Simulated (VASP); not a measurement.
Here is a VASP 6.6.1 calculation.

File INCAR:

```
PREC = Accurate
ENCUT = 520
EDIFF = 1E-7
ISMEAR = -1
SIGMA = 0.05
LREAL = Auto
LASPH = True
NELM = 150
ALGO = Normal
ISIF = 2
LWAVE = False
LCHARG = True
ISPIN = 2
MAGMOM = 0 0 0 0 0 0 0 0 0 0 0 0 0 0 0 0 0 0 0 0 0 0 0 0 0 0 0 0 0 0 0 0 0 0 0 0 0 0 0 0 0 0 0 0 0 0 0 0 0 0 0 0 0 0 0 0 0 0 0 0 0 0 0
LORBIT = 11
GGA = PE
LELF = True
LVHAR = True
NBANDS = 167
NELECT = 251.0
```

Contents of KPOINTS:

```
regular mesh
0
Gamma
  1 1 1
```

The input POSCAR:

```
Si
1.0
   10.8600000000      0.0000000000      0.0000000000
    0.0000000000     10.8600000000      0.0000000000
    0.0000000000      0.0000000000     10.8600000000
Si
63
Direct
    0.5000200737      0.0000079190     -0.0001831492
    0.6228311234      0.1257837017      0.1255889503
    0.7493801105      0.2491093002     -0.0000767956
    0.8747518416      0.3747712707      0.1245732965
    0.7493802026      0.0001153775      0.2489119705
    0.8747508287      0.1247620626      0.3745783610
    0.0001709945      0.0020146409      0.0018197974
    0.1232531308      0.1315148250      0.1313203499
    0.2487323204      0.2512975138      0.0024556169
    0.3685164825      0.3767771639      0.1313180479
    0.4980180479      0.4998593002      0.0018163904
    0.6253878453      0.6267709024      0.1241954880
    0.7512518416      0.7487778085     -0.0026135359
    0.8732583794      0.8746418969      0.1241953039
    0.2487289134      0.0026502762      0.2511062615
    0.3685095764      0.1315186924      0.3765835175
    0.4973777164      0.2512987109      0.2511046961
    0.6248626151      0.3750331492      0.3748434622
    0.7506429098      0.4990343462      0.2496368324
    0.8832149171      0.6168125230      0.3738866483
    0.4980128913      0.0020164825      0.4996618785
    0.6253859116      0.1243884899      0.6265775322
    0.7506442910      0.2498266114      0.4988421731
    0.8832277164      0.3740791897      0.6166072744
    0.7512494475     -0.0024192449      0.7485859116
    0.8732548803      0.1243898711      0.8744507366
    0.0002280847      0.4998000921     -0.0002010129
    0.1252569982      0.6252755985      0.1245741252
    0.2509202578      0.7506478821     -0.0000760589
    0.3742445672      0.8771970534      0.1255903315
   -0.0019054328      0.2613160221      0.2611264273
    0.2387077348      0.5019284530      0.2611278085
    0.3752626151      0.6252734807      0.3745790055
    0.4999108656      0.7506455801      0.2489130755
    0.6258302947      0.8741965009      0.3744072744
    0.0002273481     -0.0000094843      0.4996092081
    0.1252557090      0.1247637201      0.6250872928
    0.2387077348      0.2613174954      0.5017452118
    0.3752623389      0.3747716390      0.6250854512
    0.5000376611      0.4997984346      0.4996081952
    0.6275025783      0.6231591160      0.6229647330
    0.7555335175      0.7444953959      0.4979176796
    0.8768676796      0.8725267956      0.6229667587
    0.2509225599      0.0001143646      0.7504552486
    0.3742477901      0.1257813996      0.8770034991
    0.4999139963      0.2491069982      0.7504545120
    0.6258379374      0.3746042357      0.8739966851
    0.7555432781      0.4981117864      0.7442918048
    0.8768709024      0.6231583794      0.8723325967
    0.0009929098      0.7493851750      0.2496371087
    0.1249924494      0.8751658379      0.3748445672
    0.0942212707      0.4057959484      0.4056174033
    0.1259488029      0.6168105893      0.6166179558
    0.2501999079      0.7493838858      0.4988426335
    0.3756400552      0.8746425414      0.6265758748
    0.0009918969      0.2498284530      0.7491939227
    0.1249930018      0.3750347145      0.8749739411
    0.2501988029      0.4990360958      0.7491930939
    0.3756387661      0.6267729282      0.8744486188
    0.5024484346      0.7487786372      0.7485839779
    0.6252686924      0.8747592081      0.8745669429
    0.0019168508      0.7444928177      0.7442985267
    0.1254252302      0.8741948435      0.8740018416
```

Potentials or basis: VASP PAW PBE potentials, release 64 (Si).

The run is started by

```console
$ cat potpaw_PBE.64/Si/POTCAR > POTCAR
$ mpirun -np 1 vasp_gam > vasp.out
```

Question: Estimate the net moment.

Answer: 0.01 μB per cell.

Question: What does it give for the largest force?

Answer: 0.392 eV/Å.

Forces on the atoms (eV/Å):
```
Si  -0.001  0.006  0.001
Si   0.011 -0.006 -0.006
Si  -0.008  0.013  0.001
Si   0.003  0.002  0.002
Si  -0.008  0.001  0.014
Si   0.003  0.002  0.002
Si   0.000  0.002  0.002
Si   0.003 -0.013 -0.013
Si   0.001 -0.001 -0.004
Si   0.013 -0.003 -0.013
Si  -0.002  0.001  0.002
Si  -0.001 -0.006  0.007
Si  -0.009  0.009  0.012
Si   0.006  0.001  0.006
Si   0.001 -0.004 -0.001
Si   0.013 -0.013 -0.003
Si   0.004 -0.001 -0.001
Si  -0.004  0.000  0.001
Si  -0.010  0.000  0.006
Si  -0.044  0.044  0.016
Si  -0.002  0.002  0.000
Si  -0.001  0.007 -0.006
Si  -0.011  0.006  0.000
Si  -0.044  0.017  0.044
Si  -0.009  0.013  0.009
Si   0.006  0.007  0.001
Si   0.003 -0.002  0.003
Si  -0.002 -0.003  0.002
Si  -0.014  0.007  0.001
Si   0.006 -0.012 -0.006
Si  -0.003 -0.035 -0.035
Si   0.035  0.004 -0.035
Si  -0.002 -0.003  0.002
Si  -0.001  0.007  0.014
Si  -0.003  0.003 -0.003
Si   0.002  0.005 -0.002
Si  -0.002  0.002 -0.003
Si   0.035 -0.035  0.003
Si  -0.002  0.002 -0.003
Si  -0.003 -0.002 -0.003
Si  -0.011  0.009  0.009
Si  -0.038  0.039  0.013
Si  -0.009  0.010  0.009
Si  -0.014  0.001  0.008
Si   0.006 -0.006 -0.011
Si  -0.001  0.013  0.008
Si  -0.003 -0.002  0.003
Si  -0.039  0.013  0.039
Si  -0.009  0.009  0.011
Si  -0.001  0.010  0.006
Si  -0.001  0.003  0.001
Si   0.226 -0.226 -0.226
Si  -0.016  0.044  0.044
Si  -0.006  0.010  0.001
Si  -0.006  0.001 -0.006
Si   0.000  0.006  0.011
Si  -0.001  0.000  0.004
Si  -0.006  0.000  0.010
Si  -0.007 -0.006  0.001
Si  -0.012  0.009  0.009
Si  -0.001  0.000  0.001
Si  -0.013  0.039  0.038
Si   0.003  0.003  0.003
```

Caveat: the k points lie up to 0.58 Å⁻¹ apart; the cell carries a net charge on a neutralising background, which shifts energy and pressure; no moment was typed at the start, so none could form.

The PBE single point behind this (63 atoms in its input) took 14 min of wall time on one MPI rank of AMD EPYC 7R13 (Zen 3). The host was shared with other jobs.
